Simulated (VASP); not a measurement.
**SrBeF4: single point with LDA**

Crystal: SrBeF4.

```
Be F Sr
1.0
     0.00000    5.54875    0.00000
     5.54875    0.00000    0.00000
     2.77437    2.77437   -5.34041
Be F Sr
2 8 2
Direct
  0.98579 0.95623 0.03707
  0.50731 0.55778 0.01878
  0.49317 0.43969 0.75971
  0.56488 0.24896 0.17752
  0.77491 0.78017 0.83707
  0.25340 0.52414 0.22278
  0.96742 0.28120 0.77989
  0.04775 0.00406 0.21295
  0.22493 0.96402 0.76708
  0.70033 0.73699 0.21776
  0.75376 0.25707 0.48179
  0.24375 0.74675 0.51260
```

| Item | Value |
| --- | --- |
| Program | VASP 6.6.1 |
| Task | single point |
| Functional | LDA |
| Potentials or basis | VASP PAW LDA potentials, release 64 (Be, F, Sr_sv) |
| Cutoff | 520 eV |
| k mesh | 3 × 3 × 3 |
| Occupations | fermi-dirac, width 0.05 eV |
| Spin | no spin polarisation |
| Dipole correction | no |
| Further INCAR settings | ALGO = Normal; EDIFF = 1e-06; NBANDS = 52 |

The pressure is -8.6 GPa. The largest force is 3.692 eV/Å and the band gap on the k mesh is 4.76 eV (least direct gap 4.76 eV).

Forces on the atoms (eV/Å):
```
Be   0.211 -1.602  2.497
Be  -2.703  2.245  1.133
F    1.053 -0.165  0.142
F    0.737  0.221 -0.402
F   -0.736 -1.794  0.700
F    1.257 -1.691 -0.675
F    0.122 -0.040 -0.135
F    0.442  0.565 -0.636
F   -0.502  1.170 -1.169
F    0.142  1.064 -0.252
Sr   0.331 -0.066 -0.706
Sr  -0.355  0.092 -0.497
```

Stress tensor (GPa, compression positive):
```
 -6.32  -1.10  -2.68
 -1.10  -4.78   0.57
 -2.68   0.57 -14.71
```

Levels at points of the mesh, in eV from the valence-band top:
```
           k point  band 38  band 39  band 40  band 41  band 42  band 43
(0.00, 0.00, 0.00)    -0.94    -0.65    -0.01     4.76     6.07     6.67
```

Run time: 2.3 min on 1 thread of AMD EPYC (Zen 3), on a shared host, peak memory 0.25 GiB.

Caveat: the k points lie up to 0.43 Å⁻¹ apart; forces of over 1 eV/Å act on the atoms, so gaps and moduli don't describe the material at rest.
